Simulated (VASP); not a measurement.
# PtSe2 in VASP: single point with LDA

Aim: the single point of PtSe2 with LDA.

All numbers are computed with VASP 6.6.1; they aren't measurements. Logs are shortened: lines on timing, memory, paths and dates and some standing lists are left out, and cuts for length are marked.

## Step 1: The cell of the first run

The cell holds a sheet with vacuum, 3 atoms: a = 3.673 Å, b = 3.673 Å, c = 29.040 Å, α = 90.00°, β = 90.00°, γ = 120.00°.

## Step 2: Single point, LDA

Contents of INCAR:

```
PREC = Accurate
ENCUT = 400
EDIFF = 1E-6
ISMEAR = 0
SIGMA = 0.03
LREAL = False
LASPH = True
NELM = 120
ALGO = Normal
ISIF = 2
LWAVE = False
LCHARG = True
LDIPOL = True
IDIPOL = 3
DIPOL = 0.5 0.5 0.286
LELF = True
LVHAR = True
LVACPOTAV = True
NBANDS = 18
GGA_COMPAT = False
NELMDL = -8
```

Contents of KPOINTS:

```
regular mesh
0
Gamma
  12 12 1
```

Contents of POSCAR:

```
PtSe2
1.0
    3.6727512279      0.0000000000      0.0000000000
   -1.8363756140      3.1806958651      0.0000000000
    0.0000000000      0.0000000000     29.0400000030
Se Pt
2 1
Direct
    0.3333333333      0.6666666667      0.2417022227
    0.6666666667      0.3333333333      0.3306118268
    0.0000000000      0.0000000000      0.2861570248
```

Potentials or basis: VASP PAW LDA potentials, release 64 (Se, Pt).

Run with:

```bash
> cat potpaw_LDA.64/Se/POTCAR potpaw_LDA.64/Pt/POTCAR > POTCAR
> mpirun -np 1 vasp_std > vasp.out
```

OUTCAR:

```text
PREC = Accurate
   ENCUT = 400
   EDIFF = 1E-6
   ISMEAR = 0
   LREAL = False
   LASPH = True
   NELM = 120
   ISIF = 2
   NELMDL = -8

 ion  position               nearest neighbor table
   1  0.333  0.667  0.242-   3 2.48   3 2.48   3 2.48
   2  0.667  0.333  0.331-   3 2.48   3 2.48   3 2.48
   3  0.000  0.000  0.286-   2 2.48   2 2.48   2 2.48   1 2.48   1 2.48   1 2.48

  LATTYP: Found a hexagonal cell.
 ALAT       =     3.6727512279
 C/A-ratio  =     7.9068791217

  Lattice vectors:

 A1 = (   3.6727512279,   0.0000000000,   0.0000000000)
 A2 = (  -1.8363756140,   3.1806958651,   0.0000000000)
 A3 = (   0.0000000000,   0.0000000000,  29.0400000030)

Analysis of symmetry for initial positions (statically):
=====================================================================
 Subroutine PRICEL returns:
 Original cell was already a primitive cell.

 Routine SETGRP: Setting up the symmetry group for a
 hexagonal supercell.

 Subroutine GETGRP returns: Found 12 space group operations
 (whereof  6 operations were pure point group operations)
 out of a pool of 24 trial point group operations.

The static configuration has the point symmetry C_3v.
 The point group associated with its full space group is D_3d.

Analysis of symmetry for dynamics (positions and initial velocities):
=====================================================================
 Subroutine PRICEL returns:
 Original cell was already a primitive cell.

 Routine SETGRP: Setting up the symmetry group for a
 hexagonal supercell.

 Subroutine GETGRP returns: Found 12 space group operations
 (whereof  6 operations were pure point group operations)
 out of a pool of 24 trial point group operations.

The dynamic configuration has the point symmetry C_3v.
 The point group associated with its full space group is D_3d.

 Subroutine INISYM returns: Found 12 space group operations
 (whereof  6 operations are pure point group operations),
 and found     1 'primitive' translations

----------------------------------------------------------------------------------------

                                     Primitive cell

  volume of cell :     339.2425

  direct lattice vectors                    reciprocal lattice vectors
     3.672751228  0.000000000  0.000000000     0.272275452  0.157198305  0.000000000
    -1.836375614  3.180695865  0.000000000     0.000000000  0.314396611  0.000000000
     0.000000000  0.000000000 29.040000003     0.000000000  0.000000000  0.034435262

[... 84 lines left out ...]
   NFREE  =      0    steps in history (QN), initial steepest desc. (CG)
   ISIF   =      2    stress and relaxation
   ISYM   =      2    0-nonsym 1-usesym 2-fastsym
   POTIM  = 0.5000    time-step for ionic-motion
   TEBEG  =    0.0;   TEEND  =   0.0 temperature during run
   PSTRESS=    0.0 pullay stress
   NELECT =      22.0000    total number of electrons
   NUPDOWN=      -1.0000    fix difference up-down
   EMIN   =  10.00;   EMAX   =-10.00  energy-range for DOS
   EFERMI =   0.00;   METHOD = LEGACY
   ISMEAR =     0;   SIGMA  =   0.03  broadening in eV -4-tet -1-fermi 0-gaus
   EFERMI_NEDOS =   21; number of points for ismear=-14 and -15
   IALGO  =     38    algorithm
   IMIX   =      4    mixing-type and parameters
     AMIX     =   0.40;   BMIX     =  1.00
     AMIX_MAG =   1.60;   BMIX_MAG =  1.00
  volume/ion in A,a.u.               =     113.08       763.11
  Fermi-wavevector in a.u.,A,eV,Ry     =   0.657727  1.242924  5.885945  0.432605
  Thomas-Fermi vector in A             =   1.729325
   LORBIT       =      0    0 simple, 1 ext, 2 COOP (PROOUT), +10 PAW based schemes
   GGA     = CA    functional components
   LHFCALC =     F    Hartree Fock is set to
   AEXX    =    0.0000 exact exchange contribution
   IVDW    =     0    specifies the selected vdW correction
   LEPSILON=     F    determine dielectric tensor
   LRPA    =     F    only Hartree local field effects (RPA)
 non-spin polarized calculation
 Gauss-broadening in eV      SIGMA  =   0.03
  energy-cutoff  :      400.00
  volume of cell :      339.24
 maximum number of plane-waves:      6246
 NGX is ok and might be reduce to    24

 dipolmoment           0.000000      0.000000     -0.000002 electrons x Angstroem

 number of electron      21.9999996 magnetization

 dipolmoment           0.000000      0.000000      0.000004 electrons x Angstroem

 Free energy of the ion-electron system (eV)
  ---------------------------------------------------
  ext. energy  EPLUGINS =         0.00000000
  ---------------------------------------------------
  free energy    TOTEN  =       -16.81008459 eV

  energy without entropy =      -16.81008459  energy(sigma->0) =      -16.81008459

 E-fermi :  -3.7015     XC(G=0):  -2.4100

 val. band max:       -3.8712326954   @ k =   0.0833   0.0000   0.0000
 cond. band min:      -2.4962922579   @ k =   0.2500   0.0000   0.0000
 fundamental gap:      1.3749404375
 Fermi energy:        -3.7015059853

 k-point     1 :       0.0000    0.0000    0.0000
  band No.  band energies     occupation
      1     -18.2222      2.00000
      2     -16.2358      2.00000
      3      -9.3004      2.00000
      4      -9.3004      2.00000
      5      -9.2159      2.00000
      6      -6.9240      2.00000
[... 376 lines left out ...]
      5      -9.0693      2.00000
      6      -7.4882      2.00000
[... 10 lines left out ...]
     17       4.8877      0.00000
     18       5.1575      0.00000

------------------------ aborting loop because EDIFF is reached ----------------------------------------

  FORCE on cell =-STRESS in cart. coord.  units (eV):
  Direction    XX          YY          ZZ          XY          YZ          ZX
  --------------------------------------------------------------------------------------
  -------------------------------------------------------------------------------------
  Total        0.1579542      0.1579542      0.1106344     -0.0000000     -0.0000000     -0.0000000
  in kB        0.7459874      0.7459874      0.5225049     -0.0000000     -0.0000000     -0.0000000
  external PRESSURE =       0.6714932 kB  Pullay stress =       0.0000000 kB

 VOLUME and BASIS-vectors are now :
 -----------------------------------------------------------------------------
  energy-cutoff  :      400.00
  volume of cell :      339.24
      direct lattice vectors                 reciprocal lattice vectors
     3.672751228  0.000000000  0.000000000     0.272275452  0.157198305  0.000000000
    -1.836375614  3.180695865  0.000000000     0.000000000  0.314396611  0.000000000
     0.000000000  0.000000000 29.040000003     0.000000000  0.000000000  0.034435262

 POSITION                                       TOTAL-FORCE (eV/Angst)
 -----------------------------------------------------------------------------------
     -0.00000      2.12046      7.01903        -0.000000     -0.000000     -0.053189
      1.83638      1.06023      9.60097         0.000000     -0.000000      0.053189
      0.00000      0.00000      8.31000        -0.000000      0.000000     -0.000000
 -----------------------------------------------------------------------------------
    total drift:                                0.000000     -0.000000     -0.000028

  FREE ENERGIE OF THE ION-ELECTRON SYSTEM (eV)
  ---------------------------------------------------
  free  energy   TOTEN  =       -16.8100845939 eV

  energy  without entropy=      -16.8100845939  energy(sigma->0) =      -16.81008459

 vacuum level on the upper side and lower side of the slab         2.044         2.044
```

OSZICAR:

```text
N       E                     dE             d eps       ncg     rms          rms(c)
DAV:   1     0.161845139699E+03    0.16185E+03   -0.60460E+03   684   0.701E+02
DAV:   2     0.978955821352E+00   -0.16087E+03   -0.14947E+03  1100   0.144E+02
DAV:   3    -0.174418369997E+02   -0.18421E+02   -0.18208E+02   870   0.625E+01
[... 17 lines left out ...]
DAV:  21    -0.168100745877E+02   -0.28805E-05   -0.12232E-07   806   0.204E-03    0.479E-03
DAV:  22    -0.168100793237E+02   -0.47360E-05   -0.22068E-07   630   0.287E-03    0.315E-03
DAV:  23    -0.168100825271E+02   -0.32034E-05   -0.87815E-08   722   0.988E-04    0.187E-03
DAV:  24    -0.168100838557E+02   -0.13286E-05   -0.45377E-08   700   0.906E-04    0.143E-03
DAV:  25    -0.168100845939E+02   -0.73818E-06   -0.31170E-08   734   0.714E-04
   1 F= -.16810085E+02 E0= -.16810085E+02  d E =-.935715E-17
```

It took 85 s on 1 thread of Intel Xeon 8481C, shared host; peak memory 0.29 GiB.

What came out:

* Free energy: -16.8101 eV
* Largest force: 0.053 eV/Å
* Band gap on the k mesh: 1.37 eV (least direct gap 1.63 eV)

Forces on the atoms (eV/Å):
```
Se   0.000  0.000 -0.053
Se   0.000  0.000  0.053
Pt   0.000  0.000  0.000
```

Levels at points of the mesh, in eV from the valence-band top:
```csv
k point,band 7,band 8,band 9,band 10,band 11,band 12,band 13,band 14,band 15,band 16
"(0.00, 0.00, 0.00)",-3.05,-1.26,-0.71,0.00,0.00,3.13,3.13,4.61,5.24,5.67
"(0.50, 0.00, 0.00)",-2.46,-2.43,-2.05,-1.93,-1.49,2.52,2.85,4.70,6.06,7.60
```

Caveat: spin-orbit coupling is left out, which moves the levels of the heavy elements.
